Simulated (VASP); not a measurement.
# GaN (P1) in VASP: notebook

The runs below take GaN through single point, with PBE.

All numbers are computed with VASP 6.6.1; they aren't measurements. Logs are shortened: lines on timing, memory, paths and dates and some standing lists are left out, and cuts for length are marked.

### 1 The cell of the first run

The typed cell holds 8 atoms: a = 3.218 Å, b = 3.218 Å, c = 10.565 Å, α = 86.51°, β = 83.00°, γ = 60.00°.

### 2 Single point, PBE

File INCAR:

```
PREC = Accurate
ENCUT = 520
EDIFF = 1E-7
ISMEAR = 0
SIGMA = 0.05
LREAL = F
LASPH = T
NELM = 100
ALGO = Normal
ISIF = 2
LWAVE = F
LCHARG = F
GGA = PE
NBANDS = 46
```

File KPOINTS:

```
regular mesh
0
Gamma
  10 10 3
```

File POSCAR:

```
GaN
1.0
   -3.2184289111      0.0000000000      0.0000000000
   -1.6092144555     -2.7872411973      0.0000000000
   -1.2873715644      0.0000000000     10.4860608832
Ga N
4 4
Direct
    0.2710069959      0.3333333333      0.1558158435
    0.0710069959      0.3333333333      0.6558158435
    0.3043403293      0.6666666667      0.9058158435
    0.5043403293      0.6666666667      0.4058158435
   -0.0043403293      0.3333333333      0.8441841565
    0.1956596707      0.3333333333      0.3441841565
    0.6289930041      0.6666666667      0.0941841565
    0.4289930041      0.6666666667      0.5941841565
```

Potentials or basis: VASP PAW PBE potentials, release 64 (Ga_d, N).

Command:

```console
cat potpaw_PBE.64/Ga_d/POTCAR potpaw_PBE.64/N/POTCAR > POTCAR
mpirun -np 1 vasp_std > vasp.out
```

OUTCAR:

```text
PREC = Accurate
   ENCUT = 520
   EDIFF = 1E-7
   ISMEAR = 0
   LREAL = F
   LASPH = T
   NELM = 100
   ISIF = 2
   GGA = PE

 ion  position               nearest neighbor table
   1  0.271  0.333  0.156-   7 1.97   7 1.97   7 1.97   6 1.98   3 2.80
   2  0.071  0.333  0.656-   8 1.97   8 1.97   8 1.97   5 1.98
   3  0.304  0.667  0.906-   5 1.97   5 1.97   5 1.97   1 2.80
   4  0.504  0.667  0.406-   6 1.97   6 1.97   6 1.97   8 1.98
   5  0.996  0.333  0.844-   3 1.97   3 1.97   3 1.97   2 1.98
   6  0.196  0.333  0.344-   4 1.97   4 1.97   4 1.97   1 1.98
   7  0.629  0.667  0.094-   1 1.97   1 1.97   1 1.97
   8  0.429  0.667  0.594-   2 1.97   2 1.97   2 1.97   4 1.98

  LATTYP: Found a base centered monoclinic cell.
 ALAT       =     3.2184289111
 B/A-ratio  =     1.7320508076
 C/A-ratio  =     3.2825924685
 COS(beta)  =    -0.1218549070

  Lattice vectors:

 A1 = (   1.6092144556,  -2.7872411973,   0.0000000000)
 A2 = (   1.6092144555,   2.7872411973,   0.0000000000)
 A3 = (  -1.2873715644,   0.0000000000,  10.4860608832)

Analysis of symmetry for initial positions (statically):
=====================================================================
 Subroutine PRICEL returns:
 Original cell was already a primitive cell.

 Routine SETGRP: Setting up the symmetry group for a
 base centered monoclinic supercell.

 Subroutine GETGRP returns: Found  1 space group operations
 (whereof  1 operations were pure point group operations)
 out of a pool of  4 trial point group operations.

The static configuration has the point symmetry C_1 .

Analysis of symmetry for dynamics (positions and initial velocities):
=====================================================================
 Subroutine PRICEL returns:
 Original cell was already a primitive cell.

 Routine SETGRP: Setting up the symmetry group for a
 base centered monoclinic supercell.

 Subroutine GETGRP returns: Found  1 space group operations
 (whereof  1 operations were pure point group operations)
 out of a pool of  4 trial point group operations.

The dynamic configuration has the point symmetry C_1 .

 Subroutine INISYM returns: Found  1 space group operations
 (whereof  1 operations are pure point group operations),
 and found     1 'primitive' translations

[... 104 lines left out ...]
   ENCUT  =  520.0 eV  38.22 Ry    6.18 a.u.   5.98  5.98 19.64*2*pi/ulx,y,z
   NELM   =    100;   NELMIN=  2; NELMDL= -5     # of ELM steps
   EDIFF  = 0.1E-06   stopping-criterion for ELM
   LREAL  =      F    real-space projection
   EDIFFG = 0.1E-05   stopping-criterion for IOM
   NSW    =      0    number of steps for IOM
   IBRION =     -1    ionic relax: 0-MD 1-quasi-New 2-CG
   NFREE  =      0    steps in history (QN), initial steepest desc. (CG)
   ISIF   =      2    stress and relaxation
   ISYM   =      2    0-nonsym 1-usesym 2-fastsym
   POTIM  = 0.5000    time-step for ionic-motion
   TEBEG  =    0.0;   TEEND  =   0.0 temperature during run
   PSTRESS=    0.0 pullay stress
   NELECT =      72.0000    total number of electrons
   NUPDOWN=      -1.0000    fix difference up-down
   EMIN   =  10.00;   EMAX   =-10.00  energy-range for DOS
   EFERMI =   0.00;   METHOD = LEGACY
   ISMEAR =     0;   SIGMA  =   0.05  broadening in eV -4-tet -1-fermi 0-gaus
   EFERMI_NEDOS =   21; number of points for ismear=-14 and -15
   IALGO  =     38    algorithm
   IMIX   =      4    mixing-type and parameters
     AMIX     =   0.40;   BMIX     =  1.00
     AMIX_MAG =   1.60;   BMIX_MAG =  1.00
  volume/ion in A,a.u.               =      11.76        79.35
  Fermi-wavevector in a.u.,A,eV,Ry     =   1.497529  2.829920 30.512351  2.242595
  Thomas-Fermi vector in A             =   2.609406
   LORBIT       =      0    0 simple, 1 ext, 2 COOP (PROOUT), +10 PAW based schemes
   GGA     = PE    functional components
   LHFCALC =     F    Hartree Fock is set to
   AEXX    =    0.0000 exact exchange contribution
   IVDW    =     0    specifies the selected vdW correction
   LEPSILON=     F    determine dielectric tensor
   LRPA    =     F    only Hartree local field effects (RPA)
 non-spin polarized calculation
 Gauss-broadening in eV      SIGMA  =   0.05
  energy-cutoff  :      520.00
  volume of cell :       94.07
 maximum number of plane-waves:      2566
   NGX = 11   NGY = 11   NGZ = 39

 number of electron      71.9999954 magnetization

 Free energy of the ion-electron system (eV)
  ---------------------------------------------------
  ext. energy  EPLUGINS =         0.00000000
  ---------------------------------------------------
  free energy    TOTEN  =       -47.50087426 eV

  energy without entropy =      -47.50087426  energy(sigma->0) =      -47.50087426

 E-fermi :   5.5642     XC(G=0): -11.5549

 val. band max:        5.3260343301   @ k =   0.0000   0.0000   0.0000
 cond. band min:       6.3059781746   @ k =   0.0000   0.0000   0.0000
 fundamental gap:      0.9799438445
 Fermi energy:         5.5641523905

 k-point     1 :       0.0000    0.0000    0.0000
  band No.  band energies     occupation
      1     -10.7698      2.00000
      2     -10.2878      2.00000
      3     -10.0498      2.00000
      4      -9.6583      2.00000
      5      -8.8941      2.00000
      6      -8.8495      2.00000
[... 1165 lines left out ...]
     45      13.5683      0.00000
     46      14.6406      0.00000

 [... further k-points ...]
[... 5 lines left out ...]
  --------------------------------------------------------------------------------------
  -------------------------------------------------------------------------------------
  Total       -3.2369596      0.2458076      1.6144529     -0.3743385     -0.9244257      2.3403560
  in kB      -55.1336840      4.1867314     27.4982544     -6.3759394    -15.7453293     39.8622365
  external PRESSURE =      -7.8162327 kB  Pullay stress =       0.0000000 kB

 VOLUME and BASIS-vectors are now :
 -----------------------------------------------------------------------------
  energy-cutoff  :      520.00
  volume of cell :       94.07
      direct lattice vectors                 reciprocal lattice vectors
    -3.218428911  0.000000000  0.000000000    -0.310710607  0.179388852 -0.038145878
    -1.609214456 -2.787241197  0.000000000     0.000000000 -0.358777705  0.000000000
    -1.287371564  0.000000000 10.486060883     0.000000000  0.000000000  0.095364695

 POSITION                                       TOTAL-FORCE (eV/Angst)
 -----------------------------------------------------------------------------------
     -1.60921     -0.92908      1.63389         0.070072      0.451887      0.407533
     -1.60921     -0.92908      6.87692        -0.044928      0.066307     -0.272665
     -3.21843     -1.85816      9.49844        -0.730939     -0.279222      0.161294
     -3.21843     -1.85816      4.25541         0.009623      0.005858     -0.230500
     -4.82764     -0.92908      8.85217        -0.179967      0.425401     -0.157875
     -1.60921     -0.92908      3.60914         0.042204     -0.053598      0.261881
     -3.21843     -1.85816      0.98762         0.836405     -0.640510     -0.342584
     -3.21843     -1.85816      6.23065        -0.002470      0.023877      0.172917
 -----------------------------------------------------------------------------------
    total drift:                               -0.000620      0.000031     -0.001667

  FREE ENERGIE OF THE ION-ELECTRON SYSTEM (eV)
  ---------------------------------------------------
  free  energy   TOTEN  =       -47.5008742581 eV

  energy  without entropy=      -47.5008742581  energy(sigma->0) =      -47.50087426
```

OSZICAR:

```text
N       E                     dE             d eps       ncg     rms          rms(c)
DAV:   1     0.799049881613E+03    0.79905E+03   -0.32846E+04 15592   0.291E+03
DAV:   2     0.104638761727E+03   -0.69441E+03   -0.65909E+03 14408   0.717E+02
DAV:   3    -0.429773562043E+02   -0.14762E+03   -0.14286E+03 16098   0.219E+02
DAV:   4    -0.550107998840E+02   -0.12033E+02   -0.11908E+02 17830   0.643E+01
DAV:   5    -0.553910384275E+02   -0.38024E+00   -0.37942E+00 17592   0.119E+01    0.152E+01
DAV:   6    -0.472547312467E+02    0.81363E+01   -0.25474E+01 26448   0.586E+01    0.417E+00
DAV:   7    -0.475544384607E+02   -0.29971E+00   -0.39920E+00 15650   0.113E+01    0.381E+00
DAV:   8    -0.475106193292E+02    0.43819E-01   -0.29257E-01 21780   0.764E+00    0.124E+00
DAV:   9    -0.474996192456E+02    0.11000E-01   -0.87339E-02 21234   0.414E+00    0.472E-01
DAV:  10    -0.475008556023E+02   -0.12364E-02   -0.13888E-02 15466   0.128E+00    0.314E-01
DAV:  11    -0.475007550620E+02    0.10054E-03   -0.29948E-03 20494   0.115E+00    0.702E-02
DAV:  12    -0.475008488228E+02   -0.93761E-04   -0.10554E-03 17978   0.392E-01    0.392E-02
DAV:  13    -0.475008769529E+02   -0.28130E-04   -0.28087E-04 16746   0.165E-01    0.388E-02
DAV:  14    -0.475008756692E+02    0.12837E-05   -0.26496E-05 17420   0.139E-01    0.228E-02
DAV:  15    -0.475008731526E+02    0.25166E-05   -0.17156E-05 21116   0.909E-02    0.270E-03
DAV:  16    -0.475008741890E+02   -0.10364E-05   -0.86353E-06 16000   0.380E-02    0.168E-03
DAV:  17    -0.475008742950E+02   -0.10602E-06   -0.16085E-06 19534   0.125E-02    0.110E-03
DAV:  18    -0.475008742581E+02    0.36929E-07   -0.18018E-07 11206   0.850E-03
   1 F= -.47500874E+02 E0= -.47500874E+02  d E =-.132946E-13
```

Wall time 11 min (1 thread of Intel Xeon Platinum 8259CL at 2.50GHz (Skylake/Cascade Lake), shared host); peak memory 0.55 GiB.

Results:

| Quantity | Value |
| --- | --- |
| Free energy | -47.5009 eV |
| Pressure | -0.8 GPa |
| Largest force | 1.108 eV/Å |
| Band gap on the k mesh | 0.98 eV, direct |

Forces in eV/Å, atoms in the order of the input:
```
Ga   0.070  0.452  0.408
Ga  -0.045  0.066 -0.273
Ga  -0.731 -0.279  0.161
Ga   0.010  0.006 -0.231
N   -0.180  0.425 -0.158
N    0.042 -0.054  0.262
N    0.836 -0.641 -0.343
N   -0.002  0.024  0.173
```

Levels at points of the mesh, in eV from the valence-band top:
| k point | band 34 | band 35 | band 36 | band 37 | band 38 | band 39 |
| --- | --- | --- | --- | --- | --- | --- |
| (0.00, 0.00, 0.00) | -0.36 | -0.24 | 0.00 | 0.98 | 3.35 | 3.71 |
| (0.50, 0.00, 0.00) | -1.98 | -1.35 | -0.75 | 2.49 | 3.79 | 4.65 |
| (0.50, 0.50, 0.00) | -1.97 | -1.44 | -0.94 | 2.86 | 4.26 | 4.56 |
| (0.00, 0.50, 0.00) | -1.73 | -1.55 | -1.30 | 2.53 | 3.97 | 4.62 |

Caveat: forces of over 1 eV/Å act on the atoms, so gaps and moduli don't describe the material at rest.

### 3 Single point, PBE

File INCAR:

```
PREC = Accurate
ENCUT = 520
EDIFF = 1E-6
ISMEAR = 0
SIGMA = 0.05
LREAL = F
LASPH = T
NELM = 60
ALGO = Normal
ISIF = 2
LWAVE = F
LCHARG = F
GGA = PE
NBANDS = 46
```

KPOINTS is that of step 2.

File POSCAR:

```
GaN
1.0
   -3.2184289111      0.0000000000      0.0000000000
   -1.6092144555     -2.7872411973      0.0000000000
   -0.6436857822      0.0000000000     10.4860608832
Ga N
4 4
Direct
    0.3021701646      0.3333333333      0.1558158435
    0.2021701646      0.3333333333      0.6558158435
    0.4855034980      0.6666666667      0.9058158435
    0.5855034980      0.6666666667      0.4058158435
    0.1644965020      0.3333333333      0.8441841565
    0.2644965020      0.3333333333      0.3441841565
    0.6478298354      0.6666666667      0.0941841565
    0.5478298354      0.6666666667      0.5941841565
```

Potentials or basis: VASP PAW PBE potentials, release 64 (Ga_d, N).

Command:

```console
cat potpaw_PBE.64/Ga_d/POTCAR potpaw_PBE.64/N/POTCAR > POTCAR
mpirun -np 1 vasp_std > vasp.out
```

Wall time 11 min (1 thread of Intel Xeon 6975P-C, shared host); peak memory 0.54 GiB.

Results (log left out):

| Quantity | Value |
| --- | --- |
| Free energy | -48.2904 eV |
| Pressure | -0.5 GPa |
| Largest force | 1.010 eV/Å |
| Band gap on the k mesh | 1.41 eV, direct |

Forces on the atoms (eV/Å):
```
Ga   0.126  0.162  0.147
Ga  -0.056  0.019 -0.101
Ga  -0.828 -0.092  0.312
Ga   0.012  0.001 -0.084
N   -0.209  0.128 -0.046
N    0.051 -0.015  0.095
N    0.908 -0.210 -0.389
N   -0.004  0.007  0.067
```

Stress tensor (GPa, compression positive):
```
-1.75 -0.70  4.67
-0.70  0.15 -0.40
 4.67 -0.40  0.14
```

Levels at points of the mesh, in eV from the valence-band top:
| k point | band 33 | band 34 | band 35 | band 36 | band 37 | band 38 | band 39 | band 40 |
| --- | --- | --- | --- | --- | --- | --- | --- | --- |
| (0.00, 0.00, 0.00) | -0.59 | -0.30 | -0.18 | 0.00 | 1.41 | 3.72 | 3.87 | 3.93 |
| (0.50, 0.00, 0.00) | -2.03 | -1.98 | -1.46 | -1.13 | 3.55 | 4.02 | 4.74 | 5.19 |
| (0.50, 0.50, 0.00) | -2.13 | -1.98 | -1.64 | -1.10 | 3.86 | 4.33 | 4.99 | 5.07 |
| (0.00, 0.50, 0.00) | -2.01 | -1.91 | -1.72 | -1.15 | 3.72 | 4.12 | 4.85 | 4.98 |

Caveat: forces of over 1 eV/Å act on the atoms, so gaps and moduli don't describe the material at rest. As with any semilocal functional, this PBE gap is likely too small.
